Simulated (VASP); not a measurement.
Here is a VASP 6.6.1 calculation.

Contents of INCAR:

```
  PREC = Accurate
  ENCUT = 600
  EDIFF = 1E-6
  ISMEAR = 0
  SIGMA = 0.05
  LREAL = F
  LASPH = T
  NELM = 100
  ALGO = Normal
  ISIF = 4
  LWAVE = F
  LCHARG = F
  IBRION = 2
  NSW = 60
  EDIFFG = -0.01
```

KPOINTS

```
regular mesh
0
Gamma
  8 8 4
```

The input POSCAR:

```
AcSe
1.0
    4.3090224718      0.0000000000      0.0000000000
   -2.1545112359      3.7317229261      0.0000000000
    0.0000000000      0.0000000000      7.4684241770
Ac Se
2 2
Direct
    0.3333333333      0.6666666667      0.2500000000
    0.6666666667      0.3333333333      0.7500000000
    0.0000000000      0.0000000000      0.0000000000
    0.0000000000      0.0000000000      0.5000000000
```

Potentials or basis: VASP PAW LDA potentials, release 64 (Ac, Se).

Command:

```bash
$ cat potpaw_LDA.64/Ac/POTCAR potpaw_LDA.64/Se/POTCAR > POTCAR
$ mpirun -np 1 vasp_std > vasp.out
```

(1) Predict the band gap on the k mesh.

Answers

(1) zero (bands 17 and 18 overlap by 1.08 eV).

Caveat: spin-orbit coupling is left out, which moves the levels of the heavy elements.

The LDA cell relaxation behind this (4 atoms in its input) took 3.4 min of wall time on one MPI rank of Intel Xeon Platinum 8259CL (Skylake/Cascade Lake). The host was shared with other jobs.
